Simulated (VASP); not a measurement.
# Al9N in VASP: a series of runs

Al9N is run at these levels: PBEsol; tasks: single point, relaxation of the atoms.

All numbers are computed with VASP 6.6.1; they aren't measurements. Logs are shortened: lines on timing, memory, paths and dates and some standing lists are left out, and cuts for length are marked.

### Step 1. The cell of the first run

The cell holds a slab with vacuum, 10 atoms: a = 2.836 Å, b = 2.836 Å, c = 34.138 Å, α = 90.00°, β = 90.00°, γ = 120.00°.

### Step 2. Single point, PBEsol

Contents of INCAR:

```
SYSTEM = Al9N
  PREC = Accurate
  ENCUT = 520
  EDIFF = 1E-6
  ISMEAR = 0
  SIGMA = 0.1
  LREAL = .False.
  LASPH = .True.
  NELM = 60
  ALGO = Normal
  ISIF = 2
  LWAVE = .False.
  LCHARG = .False.
  LDIPOL = .True.
  IDIPOL = 3
  DIPOL = 0.5 0.5 0.420
  GGA = PS
  NBANDS = 27
```

Contents of KPOINTS:

```
Automatic mesh
0
Gamma
  12 12 1
  0 0 0
```

Contents of POSCAR:

```
Al9N
1.0
    2.8360890834      0.0000000000      0.0000000000
   -1.4180445417      2.4561251936      0.0000000000
    0.0000000000      0.0000000000     34.1378324787
Al N
9 1
Direct
    0.3333333333      0.6666666666      0.1171720554
    0.0000000000      0.0000000000      0.1854391565
    0.6666666667      0.3333333334      0.2537062577
    0.0000000000      0.0000000000      0.3219733588
    0.3333333333      0.6666666666      0.3896661213
    0.0000000000      0.0000000000      0.4573304602
    0.6666666667      0.3333333334      0.5260691494
    0.0000000000      0.0000000000      0.5941774940
    0.3333333333      0.6666666666      0.6631303406
    0.3333333333      1.1666666666      0.6912097434
```

Potentials or basis: VASP PAW PBE potentials, release 64 (Al, N).

Command:

```console
$ cat potpaw_PBE.64/Al/POTCAR potpaw_PBE.64/N/POTCAR > POTCAR
$ mpirun -np 1 vasp_std > vasp.out
```

OUTCAR:

```text
SYSTEM = Al9N
   PREC = Accurate
   ENCUT = 520
   EDIFF = 1E-6
   ISMEAR = 0
   LREAL = .False.
   LASPH = .True.
   NELM = 60
   ISIF = 2
   GGA = PS

 ion  position               nearest neighbor table
   1  0.333  0.667  0.117-   2 2.85   2 2.85   2 2.85
   2  0.000  0.000  0.185-   1 2.85   1 2.85   1 2.85   3 2.85   3 2.85   3 2.85
   3  0.667  0.333  0.254-   4 2.85   4 2.85   4 2.85   2 2.85   2 2.85   2 2.85
   4  0.000  0.000  0.322-   5 2.83   5 2.83   5 2.83   3 2.85   3 2.85   3 2.85
   5  0.333  0.667  0.390-   6 2.83   6 2.83   6 2.83   4 2.83   4 2.83   4 2.83
   6  0.000  0.000  0.457-   5 2.83   5 2.83   5 2.83   7 2.86   7 2.86   7 2.86
   7  0.667  0.333  0.526-   8 2.84   8 2.84   8 2.84   6 2.86   6 2.86   6 2.86
   8  0.000  0.000  0.594-   7 2.84   7 2.84   7 2.84   9 2.87   9 2.87   9 2.87
   9  0.333  0.667  0.663-  10 1.71  10 1.71   8 2.87   8 2.87   8 2.87
  10  0.333  0.167  0.691-   9 1.71   9 1.71

  LATTYP: Found a hexagonal cell.
 ALAT       =     2.8360890834
 C/A-ratio  =    12.0369394172

  Lattice vectors:

 A1 = (   2.8360890834,   0.0000000000,   0.0000000000)
 A2 = (  -1.4180445417,   2.4561251936,   0.0000000000)
 A3 = (   0.0000000000,   0.0000000000,  34.1378324787)

Analysis of symmetry for initial positions (statically):
=====================================================================
 Subroutine PRICEL returns:
 Original cell was already a primitive cell.

 Routine SETGRP: Setting up the symmetry group for a
 hexagonal supercell.

 Subroutine GETGRP returns: Found  2 space group operations
 (whereof  2 operations were pure point group operations)
 out of a pool of 24 trial point group operations.

The static configuration has the point symmetry C_1h.

Analysis of symmetry for dynamics (positions and initial velocities):
=====================================================================
 Subroutine PRICEL returns:
 Original cell was already a primitive cell.

 Routine SETGRP: Setting up the symmetry group for a
 hexagonal supercell.

 Subroutine GETGRP returns: Found  2 space group operations
 (whereof  2 operations were pure point group operations)
 out of a pool of 24 trial point group operations.

The dynamic configuration has the point symmetry C_1h.

 Subroutine INISYM returns: Found  2 space group operations
 (whereof  2 operations are pure point group operations),
 and found     1 'primitive' translations

----------------------------------------------------------------------------------------

                                     Primitive cell

  volume of cell :     237.7970

  direct lattice vectors                    reciprocal lattice vectors
     2.836089083  0.000000000  0.000000000     0.352598233  0.203572685  0.000000000
    -1.418044542  2.456125194  0.000000000     0.000000000  0.407145370  0.000000000
     0.000000000  0.000000000 34.137832479     0.000000000  0.000000000  0.029293014

  length of vectors
     2.836089083  2.836089083 34.137832479     0.407145370  0.407145370  0.029293014

  position of ions in fractional coordinates (direct lattice)
     0.333333333  0.666666667  0.117172055
     0.000000000  0.000000000  0.185439157
     0.666666667  0.333333333  0.253706258
     0.000000000  0.000000000  0.321973359
     0.333333333  0.666666667  0.389666121
     0.000000000  0.000000000  0.457330460
     0.666666667  0.333333333  0.526069149
     0.000000000  0.000000000  0.594177494
     0.333333333  0.666666667  0.663130341
     0.333333333  0.166666667  0.691209743

  ion indices of the primitive-cell ions
   primitive index   ion index
                 1           1
                 2           2
                 3           3
                 4           4
                 5           5
                 6           6
                 7           7
                 8           8
                 9           9
                10          10

----------------------------------------------------------------------------------------

 KPOINTS: Automatic mesh

Automatic generation of k-mesh.
[... 46 lines left out ...]
 non-spin polarized calculation
 Gauss-broadening in eV      SIGMA  =   0.10
  energy-cutoff  :      520.00
  volume of cell :      237.80
 maximum number of plane-waves:      6440
 NGX is ok and might be reduce to    24

 number of electron      31.9999999 magnetization

 dipolmoment           0.000000      0.000000      0.149477 electrons x Angstroem

 Free energy of the ion-electron system (eV)
  ---------------------------------------------------
  ext. energy  EPLUGINS =         0.00000000
  ---------------------------------------------------
  free energy    TOTEN  =       -43.42138557 eV

  energy without entropy =      -43.40634789  energy(sigma->0) =      -43.41386673

 E-fermi :   2.7511     XC(G=0):  -7.0891

 val. band max:        2.7198286736   @ k =  -0.0833   0.3333   0.0000
 cond. band min:       2.7629747749   @ k =   0.4167   0.0000   0.0000
 fundamental gap:      0.0431461013
 Fermi energy:         2.7511022826

 k-point     1 :       0.0000    0.0000    0.0000
  band No.  band energies     occupation
      1     -12.2019      2.00000
      2      -8.4159      2.00000
      3      -8.1278      2.00000
      4      -7.7054      2.00000
      5      -7.0977      2.00000
      6      -6.3193      2.00000
[... 19 lines left out ...]
     26      13.4795      0.00000
     27      13.6798      0.00000

 k-point     2 :       0.0833    0.0000    0.0000
  band No.  band energies     occupation
      1     -12.0987      2.00000
      2      -8.2459      2.00000
      3      -7.9583      2.00000
      4      -7.5368      2.00000
      5      -6.9301      2.00000
      6      -6.1533      2.00000
[... 652 lines left out ...]
 k-point    24 :      -0.4167    0.3333    0.0000
  band No.  band energies     occupation
      1     -10.5105      2.00000
      2      -4.8898      2.00000
      3      -4.6157      2.00000
      4      -4.2186      2.00000
      5      -3.6436      2.00000
      6      -2.9319      2.00000
[... 19 lines left out ...]
     26       7.0733      0.00000
     27       7.3213      0.00000

 [... further k-points ...]

------------------------ aborting loop because EDIFF is reached ----------------------------------------

 vacuum level on the upper side and lower side of the slab       (xc-potential included)         1.707        -2.119

  FORCE on cell =-STRESS in cart. coord.  units (eV):
  Direction    XX          YY          ZZ          XY          YZ          ZX
  --------------------------------------------------------------------------------------
  -------------------------------------------------------------------------------------
  Total        2.3057996      7.4832654      0.5295594     -4.4838169     -0.0136700     -0.0236771
  in kB       15.5355213     50.4191382      3.5679516    -30.2100984     -0.0921027     -0.1595265
  external PRESSURE =      23.1742037 kB  Pullay stress =       0.0000000 kB

 VOLUME and BASIS-vectors are now :
 -----------------------------------------------------------------------------
  energy-cutoff  :      520.00
  volume of cell :      237.80
      direct lattice vectors                 reciprocal lattice vectors
     2.836089083  0.000000000  0.000000000     0.352598233  0.203572685  0.000000000
    -1.418044542  2.456125194  0.000000000     0.000000000  0.407145370  0.000000000
     0.000000000  0.000000000 34.137832479     0.000000000  0.000000000  0.029293014

 POSITION                                       TOTAL-FORCE (eV/Angst)
 -----------------------------------------------------------------------------------
     -0.00000      1.63742      4.00000        -0.000613     -0.000354     -0.012468
      0.00000      0.00000      6.33049        -0.006278     -0.003625      0.036060
      1.41804      0.81871      8.66098         0.009162      0.005290     -0.032363
      0.00000      0.00000     10.99147        -0.004467     -0.002579      0.015348
     -0.00000      1.63742     13.30236        -0.000709     -0.000409     -0.039787
      0.00000      0.00000     15.61227         0.023535      0.013588      0.075359
      1.41804      0.81871     17.95886        -0.037763     -0.021802     -0.031618
      0.00000      0.00000     20.28393         0.025457      0.014698     -0.248291
     -0.00000      1.63742     22.63783         0.012507      0.007221      0.184728
      0.70902      0.40935     23.59640        -0.020832     -0.012027      0.053032
 -----------------------------------------------------------------------------------
    total drift:                               -0.000051     -0.000029      0.001131

  FREE ENERGIE OF THE ION-ELECTRON SYSTEM (eV)
  ---------------------------------------------------
  free  energy   TOTEN  =       -43.4213855736 eV

  energy  without entropy=      -43.4063478863  energy(sigma->0) =      -43.41386673

 vacuum level on the upper side and lower side of the slab        10.595         6.684
```

It took 17 min on 1 thread of Intel Xeon Platinum 8259CL at 2.50GHz (Skylake/Cascade Lake), shared host; peak memory 0.5 GiB.

What came out:

| Item | Value |
| --- | --- |
| Free energy | -43.4214 eV |
| Largest force | 0.250 eV/Å |
| Band gap on the k mesh | zero (bands 16 and 17 overlap by 3.07 eV) |

Forces on the atoms (eV/Å):
```
Al  -0.001  0.000 -0.012
Al  -0.006 -0.004  0.036
Al   0.009  0.005 -0.032
Al  -0.004 -0.003  0.015
Al  -0.001  0.000 -0.040
Al   0.024  0.014  0.075
Al  -0.038 -0.022 -0.032
Al   0.025  0.015 -0.248
Al   0.013  0.007  0.185
N   -0.021 -0.012  0.053
```

Levels at points of the mesh, in eV from the Fermi level:
```tsv
k point	band 13	band 14	band 15	band 16	band 17	band 18	band 19	band 20
(0.00, 0.00, 0.00)	-0.78	-0.30	0.71	1.34	2.25	3.60	4.60	5.76
(0.50, 0.00, 0.00)	-2.45	-2.20	-1.35	-1.34	-1.03	-0.75	0.06	0.36
(0.00, 0.50, 0.00)	-2.49	-2.19	-1.75	-1.04	-0.55	-0.33	0.16	0.51
```

Caveat: the PAW data sets were made with another functional, which shifts forces and pressure a little.

### Step 3. Single point, PBEsol

Contents of INCAR:

```
SYSTEM = Al9N
ALGO = Normal
DIPOL = 0.5 0.5 0.422
EDIFF = 1E-6
ENCUT = 520
GGA = PS
IDIPOL = 3
ISIF = 2
ISMEAR = 0
LASPH = .True.
LCHARG = .False.
LDIPOL = .True.
LREAL = .False.
LWAVE = .False.
NBANDS = 27
NELM = 100
PREC = Accurate
SIGMA = 0.1
```

Contents of KPOINTS:

```
k-points
0
Gamma
  12 12 1
  0 0 0
```

Contents of POSCAR:

```
Al9N
1.0
    2.8360890834      0.0000000000      0.0000000000
   -1.4180445417      2.4561251936      0.0000000000
    0.0000000000      0.0000000000     34.1378324787
Al N
9 1
Direct
    0.3333333333      0.6666666667      0.1171720554
    0.0000000000      0.0000000000      0.1854391565
    0.6666666667      0.3333333333      0.2537062577
    0.0000000000      0.0000000000      0.3219733588
    0.3333333333      0.6666666667      0.3896661213
    0.0000000000      0.0000000000      0.4573304602
    0.6666666667      0.3333333333      0.5260691494
    0.0000000000      0.0000000000      0.5941774940
    0.3333333333      0.6666666667      0.6631303406
    0.5000000000      1.0000000000      0.7089765009
```

Potentials or basis: VASP PAW PBE potentials, release 64 (Al, N).

Command:

```console
$ cat potpaw_PBE.64/Al/POTCAR potpaw_PBE.64/N/POTCAR > POTCAR
$ mpirun -np 1 vasp_std > vasp.out
```

It took 13 min on 1 thread of Intel Xeon Platinum 8259CL at 2.50GHz (Skylake/Cascade Lake), shared host; peak memory 0.5 GiB.

It converged, with:

| Quantity | Value |
| --- | --- |
| Free energy | -41.5376 eV |
| Largest force | 1.864 eV/Å |
| Band gap on the k mesh | zero (bands 16 and 17 overlap by 2.78 eV) |

Forces in eV/Å, atoms in the order of the input:
```
Al   0.000  0.000 -0.031
Al   0.000 -0.001  0.079
Al   0.000 -0.002 -0.056
Al   0.000  0.002  0.007
Al   0.000  0.005 -0.021
Al   0.000  0.002  0.046
Al   0.000  0.006  0.015
Al   0.000 -0.025  0.159
Al   0.000 -1.850 -0.233
N    0.000  1.864  0.034
```

Levels at points of the mesh, in eV from the Fermi level:
| k point | band 12 | band 13 | band 14 | band 15 | band 16 | band 17 | band 18 | band 19 |
| --- | --- | --- | --- | --- | --- | --- | --- | --- |
| (0.00, 0.00, 0.00) | -2.45 | -1.20 | 0.14 | 1.08 | 1.26 | 1.75 | 3.13 | 4.25 |
| (0.50, 0.00, 0.00) | -3.03 | -2.48 | -2.32 | -1.83 | -1.18 | -0.86 | -0.22 | 0.03 |
| (0.00, 0.50, 0.00) | -2.93 | -2.63 | -2.22 | -1.85 | -1.09 | -0.83 | -0.10 | 0.04 |

Caveat: the PAW data sets were made with another functional, which shifts forces and pressure a little.

### Step 4. Single point, PBEsol

Contents of INCAR:

```
PREC = Accurate
ENCUT = 520
EDIFF = 1E-6
ISMEAR = 0
SIGMA = 0.1
LREAL = False
LASPH = True
NELM = 100
ALGO = Normal
ISIF = 2
LWAVE = False
LCHARG = False
LDIPOL = True
IDIPOL = 3
DIPOL = 0.5 0.5 0.422
GGA = PS
NBANDS = 27
```

Contents of KPOINTS:

```
Automatic mesh
0
Gamma
  12 12 1
```

Contents of POSCAR:

```
Al9N
1.0
    2.8360890834      0.0000000000      0.0000000000
   -1.4180445417      2.4561251936      0.0000000000
    0.0000000000      0.0000000000     34.1378324787
Al N
9 1
Direct
    0.3333333333      0.6666666666      0.1171720554
    0.0000000000      0.0000000000      0.1854391565
    0.6666666667      0.3333333334      0.2537062577
    0.0000000000      0.0000000000      0.3219733588
    0.3333333333      0.6666666666      0.3896661213
    0.0000000000      0.0000000000      0.4573304602
    0.6666666667      0.3333333334      0.5260691494
    0.0000000000      0.0000000000      0.5941774940
    0.3333333333      0.6666666666      0.6631303406
    0.6666666667      0.8333333333      0.7089468616
```

Command:

```console
$ cat potpaw_PBE.64/Al/POTCAR potpaw_PBE.64/N/POTCAR > POTCAR
$ mpirun -np 1 vasp_std > vasp.out
```

Wall time 13 min (1 thread of Intel Xeon Platinum 8259CL at 2.50GHz (Skylake/Cascade Lake), shared host); peak memory 0.51 GiB.

It converged, with:

```yaml
Free_energy: -41.5044 eV
Largest_force: 1.891 eV/Å
Band_gap_on_the_k_mesh: zero (bands 16 and 17 overlap by 2.82 eV)
```

Forces on the atoms (eV/Å):
```
Al   0.000  0.000 -0.037
Al  -0.002 -0.001  0.077
Al   0.000  0.000 -0.057
Al  -0.005 -0.003  0.011
Al   0.007  0.004 -0.022
Al  -0.010 -0.006  0.063
Al   0.001  0.000  0.002
Al   0.100  0.058  0.122
Al  -1.629 -0.940 -0.197
N    1.537  0.887  0.038
```

Levels at points of the mesh, in eV from the Fermi level:
```csv
k point,band 12,band 13,band 14,band 15,band 16,band 17,band 18,band 19
"(0.00, 0.00, 0.00)",-2.45,-1.20,0.13,1.08,1.25,1.75,3.13,4.22
"(0.50, 0.00, 0.00)",-2.99,-2.56,-2.33,-1.97,-1.10,-0.80,-0.17,0.10
"(0.00, 0.50, 0.00)",-2.94,-2.60,-2.22,-1.63,-1.20,-0.91,-0.16,-0.03
```

Caveat: the PAW data sets were made with another functional, which shifts forces and pressure a little.

### Step 5. Relaxation of the atoms, PBEsol

Contents of INCAR:

```
PREC     = Accurate       # precision mode
ENCUT    = 520            # plane-wave cutoff, eV
EDIFF    = 1E-6           # SCF threshold, eV
ISMEAR   = 0              # smearing method
SIGMA    = 0.1            # smearing width, eV
LREAL    = False          # projectors in reciprocal space
LASPH    = True           # aspherical terms in the spheres
NELM     = 60             # most SCF steps
ALGO     = Fast           # electronic algorithm
ISIF     = 2              # what is computed and relaxed
LWAVE    = False          # write WAVECAR
LCHARG   = False          # write CHGCAR
LDIPOL   = True         
IDIPOL   = 3            
DIPOL    = 0.5 0.5 0.422
GGA      = PS             # functional
IBRION   = 2              # ionic algorithm
NSW      = 36             # ionic steps
EDIFFG   = -0.025         # ionic threshold
KPAR     = 4
```

Contents of KPOINTS:

```
regular mesh
0
Gamma
  12 12 1
```

Contents of POSCAR:

```
Al9N
1.0
    2.8360890834      0.0000000000      0.0000000000
   -1.4180445417      2.4561251936      0.0000000000
    0.0000000000      0.0000000000     34.1378324787
Al N
9 1
Selective dynamics
Direct
    0.3333333333      0.6666666667      0.1171720554  F F F
    0.0000000000      0.0000000000      0.1854391565  F F F
    0.6666666667      0.3333333333      0.2537062577  F F F
    0.0000000000      0.0000000000      0.3219733588  F F F
    0.3333333333      0.6666666667      0.3896661213  F F F
    0.0000000000      0.0000000000      0.4573304602  F F F
    0.6666666667      0.3333333333      0.5260691494  F F F
    0.0000000000      0.0000000000      0.5941774940  F F F
    0.3333333333      0.6666666667      0.6631303406  F F F
    0.6666666667      0.8333333333      0.7075745931  F F T
```

Command:

```console
$ cat potpaw_PBE.64/Al/POTCAR potpaw_PBE.64/N/POTCAR > POTCAR
$ mpirun -np 4 vasp_std > vasp.out
```

Run time: 10 min. Hardware: 4 MPI ranks of Oxide Virtual Turin-like, shared host; peak memory 0.5 GiB.

Results (log left out):

```yaml
Free_energy: -41.5045 eV
Energy_gained_by_relaxing: 2.1 meV/atom
Ionic_steps: 3
```

Step by step:
```csv
step,energy change (eV),largest force on free atoms (eV/Å),pressure (GPa)
1,0.0000,0.8616,-0.01
2,-0.0201,0.1341,-0.41
3,-0.0206,0.0066,-0.49
```

Final structure:
```
CELL_PARAMETERS angstrom
2.83609 0.00000 0.00000
-1.41804 2.45613 0.00000
0.00000 0.00000 34.13783
ATOMIC_POSITIONS crystal
Al 0.33333 0.66667 0.11717
Al 0.00000 0.00000 0.18544
Al 0.66667 0.33333 0.25371
Al 0.00000 0.00000 0.32197
Al 0.33333 0.66667 0.38967
Al 0.00000 0.00000 0.45733
Al 0.66667 0.33333 0.52607
Al 0.00000 0.00000 0.59418
Al 0.33333 0.66667 0.66313
N 0.66667 0.83333 0.70905
```

Levels at points of the mesh, in eV from the Fermi level:
```csv
k point,band 12,band 13,band 14,band 15,band 16,band 17,band 18,band 19
"(0.00, 0.00, 0.00)",-2.46,-1.20,0.13,1.08,1.25,1.74,3.12,4.22
"(0.50, 0.00, 0.00)",-2.99,-2.56,-2.33,-1.98,-1.10,-0.80,-0.17,0.10
"(0.00, 0.50, 0.00)",-2.94,-2.60,-2.22,-1.64,-1.20,-0.91,-0.16,-0.03
```

Caveat: the highest band is partly filled, so the run has too few bands; the PAW data sets were made with another functional, which shifts forces and pressure a little.

### Step 6. Overview

```csv
task,cell,atoms held fixed (from 0),atoms held along some axes (from 0),gap on the mesh (eV),largest force (eV/Å)
single point,"as given, atomic positions A",-,-,none,0.25
single point,"as given, atomic positions B",-,-,none,1.86
single point,"as given, atomic positions C",-,-,none,1.89
relaxation of the atoms,"atoms relaxed, atomic positions D","[0, 1, 2, 3, 4, 5, 6, 7, 8]",atom 9 along a and b,-,-
```

Alike in all rows: level PBEsol; potentials or basis VASP PAW PBE potentials, release 64 (Al, N); no spin polarisation; k mesh 12 × 12 × 1; cutoff (eV) 520; smearing gaussian 0.1 eV.

Caveats: the PAW data sets were made with another functional, which shifts forces and pressure a little; the highest band is partly filled, so the run has too few bands (at least some runs).

Total energies depend on the potentials used, so only differences within one code and one set of settings carry meaning.

The gap in the log of VASP goes by the Fermi energy; the results here count the filled bands.